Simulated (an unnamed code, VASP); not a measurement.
**BaCd3Se4: VASP beside the unnamed code**

The input INCAR:

```
SYSTEM = BaCd3Se4
PREC = Accurate ; ENCUT = 600
EDIFF = 1E-7 ; ISMEAR = 0
SIGMA = 0.15 ; LREAL = .False.
LASPH = .True. ; NELM = 80
ALGO = Normal ; ISIF = 3
LWAVE = .False. ; LCHARG = .False.
GGA = PE ; IBRION = 2
NSW = 36 ; EDIFFG = -0.08
```

The input KPOINTS:

```
Automatic mesh
0
Gamma
  2 2 2
  0 0 0
```

Contents of POSCAR:

```
BaCd3Se4
1.0
    7.2902850200      0.0000000000      0.0000000000
   -3.6451425100      6.3135720200      0.0000000000
    0.0000000000      0.0000000000      5.6282994400
Ba Cd Se
1 3 4
Direct
    0.0000000000      0.0000000000      0.0000000000
    0.5000000000      0.0000000000      0.5000000000
    0.0000000000      0.5000000000      0.5000000000
    0.5000000000      0.5000000000      0.5000000000
    0.5000000000      0.0000000000      0.0000000000
    0.0000000000      0.5000000000      0.0000000000
    0.5000000000      0.5000000000      0.0000000000
    0.0000000000      0.0000000000      0.5000000000
```

Input for the unnamed code:

```yaml
crystal:
  lattice:
    - [7.29028502, 0.0, 0.0]
    - [-3.64514251, 6.31357202, 0.0]
    - [0.0, 0.0, 5.62829944]
  atoms:
    - { symbol: Ba, position: [0.0, 0.0, 0.0] }
    - { symbol: Cd, position: [0.5, 0.0, 0.5] }
    - { symbol: Cd, position: [0.0, 0.5, 0.5] }
    - { symbol: Cd, position: [0.5, 0.5, 0.5] }
    - { symbol: Se, position: [0.5, 0.0, 0.0] }
    - { symbol: Se, position: [0.0, 0.5, 0.0] }
    - { symbol: Se, position: [0.5, 0.5, 0.0] }
    - { symbol: Se, position: [0.0, 0.0, 0.5] }
basis:
  ecutwfc: 420
kpoints:
  mp_grid: { grid: [2, 2, 2] }
hamiltonian:
  xc: pbe
scf:
  occupations: { method: gaussian, width: 0.15 }
  lower_state_search: "off"
output:
  forces: true
  stress: true
  eigenvalues: true
relax:
  adjacent_minimum: "off"
  f_tol: 0.08
  max_steps: 16
  cell: { stress_tol: 0.8 }
```

Alike in both runs: task relaxation of cell and atoms; functional PBE; k mesh 2 × 2 × 2; occupations gaussian, width 0.15 eV; no spin polarisation.

|  | VASP | unnamed code |
| --- | --- | --- |
| version | VASP 6.6.1 | unnamed code |
| potentials or method | VASP PAW PBE potentials, release 64 (Ba_sv, Cd, Se) | scalar-relativistic, plane waves, PAW |
| plane-wave cutoff (eV) | 600 | 420 |
| valence electrons in the cell | 70 | 134 |

The unnamed code gave:

- gap on the k mesh at the Fermi level, each at its own relaxed structure (eV): none
- relaxed volume (Å³/atom): 27.15
- relaxed length of the cell vector where the two differ most in proportion (Å): 6.430

Problem. What did VASP give for the same quantities?

Solution. gap on the k mesh at the Fermi level, each at its own relaxed structure (eV): none; relaxed volume (Å³/atom): 27.55; relaxed length of the cell vector where the two differ most in proportion (Å): 6.476.

A gap of «none» marks a metal or a gap that the smearing closes. VASP's potentials hold 70 valence electrons a cell and the unnamed code's 134, so a difference there can come from the potentials and not from the codes.

The k mesh is coarse, so the values compare programs but aren't converged. Neither program's run includes spin-orbit coupling.

Run times:

- unnamed code: 16 s of wall time on 1 thread of an AMD EPYC 9R45 (Zen 5), started by `dft run input.yaml --threads 1 --pin off --max-ram 2560MiB --backend cpu --events-out ev --progress --plain --runs-dir out`.

Each time is that of a single run on a host shared with other jobs, which can slow it. The unnamed code's time covers its whole relaxation, of 6 steps. The unnamed code was a development build.
